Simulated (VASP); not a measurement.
MoS2:

```
Mo S
1.0
     3.16900    0.00000    0.00000
    -1.58450    2.74443    0.00000
     0.00000    0.00000   12.32400
Mo S
2 4
Cartesian
  1.5845 0.9148 9.2430
  0.0000 1.8296 3.0810
  1.5845 0.9148 4.6461
  0.0000 1.8296 10.8081
  1.5845 0.9148 1.5159
  0.0000 1.8296 7.6779
```

Base run:

* Program: VASP 6.6.1
* Functional: LDA
* Potentials or basis: VASP PAW LDA potentials, release 64 (Mo_sv, S)
* Cutoff: 520 eV
* k mesh: 10 × 10 × 3
* Occupations: fermi-dirac, width 0.05 eV
* Spin: no spin polarisation
* Hubbard terms: Mo d U = 4.0 eV

Its results: band gap on the k mesh 0.89 eV (least direct gap 1.80 eV); pressure -3.1 GPa; largest force 0.195 eV/Å.

The run is repeated on the same cell with these changes: hubbard terms from Mo d U = 4.0 eV to Mo d U = 8.0 eV. What comes out?

Band gap on the k mesh 1.00 eV (least direct gap 1.58 eV); pressure -0.1 GPa; largest force 0.126 eV/Å.

Caveats: the cell stands under tension (at least some runs).

A k mesh can miss the band edges.

Cost: of two timed runs behind this (LDA+U single point; inputs of 6 atoms), the shorter needed 68 s of wall time and the longer 80 s, on one MPI rank of AMD EPYC 9R45 (Zen 5). Launch command: `mpirun -np 1 vasp_std > vasp.out`. The hosts were shared with other jobs, which can slow a run.
